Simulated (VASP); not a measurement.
# MgS: single point with LDA

MgS, a slab with vacuum:

```xyz
4
Lattice="0.0000 2.8331 2.8331 2.8331 0.0000 2.8331 8.5530 8.5530 -2.8868" Properties=species:S:1:pos:R:3 pbc="T T T"
Mg    0.0000    0.0000    0.0000
Mg    2.8331    2.8331    0.0000
S     4.2497    4.2497    4.2497
S     7.0828    7.0828    4.2497
```

* Program: VASP 6.6.1
* Task: single point
* Functional: LDA
* Potentials or basis: VASP PAW LDA potentials, release 64 (Mg, S)
* Cutoff: 520 eV
* k mesh: 4 × 4 × 4
* Occupations: methfessel-paxton, width 0.1 eV
* Spin: no spin polarisation
* Dipole correction: no
* Further INCAR settings: ALGO = Normal; EDIFF = 1e-06; NBANDS = 16; NELMDL = -8

- Largest force: 0.850 eV/Å
- Band gap on the k mesh: zero (bands 8 and 9 overlap by 0.36 eV)

Forces in eV/Å, atoms in the order of the input:
```
Mg   0.264  0.264 -0.264
Mg   0.491  0.491 -0.491
S   -0.417 -0.417  0.417
S   -0.338 -0.338  0.338
```

Levels at points of the mesh, in eV from the Fermi level:
| k point | band 4 | band 5 | band 6 | band 7 | band 8 | band 9 | band 10 | band 11 | band 12 | band 13 |
| --- | --- | --- | --- | --- | --- | --- | --- | --- | --- | --- |
| (0.00, 0.00, 0.00) | -2.08 | -1.87 | -1.87 | -1.06 | 0.36 | 0.36 | 2.42 | 3.82 | 5.23 | 6.26 |
| (0.50, 0.00, 0.00) | -3.27 | -2.42 | -1.37 | -1.04 | -0.01 | 0.49 | 0.53 | 3.42 | 4.65 | 5.21 |
| (0.00, 0.00, 0.50) | -2.15 | -1.87 | -1.87 | -0.94 | 0.36 | 0.36 | 2.20 | 3.99 | 5.50 | 6.27 |
| (0.50, 0.00, 0.50) | -3.27 | -2.42 | -1.37 | -1.05 | -0.01 | 0.50 | 0.56 | 3.39 | 4.45 | 5.21 |

Wall time 47 s on 1 thread of Intel Xeon 8481C, on a shared host, peak memory 0.22 GiB.

Caveat: the k points lie up to 0.45 Å⁻¹ apart; there is no dipole correction, which matters where the two faces differ.
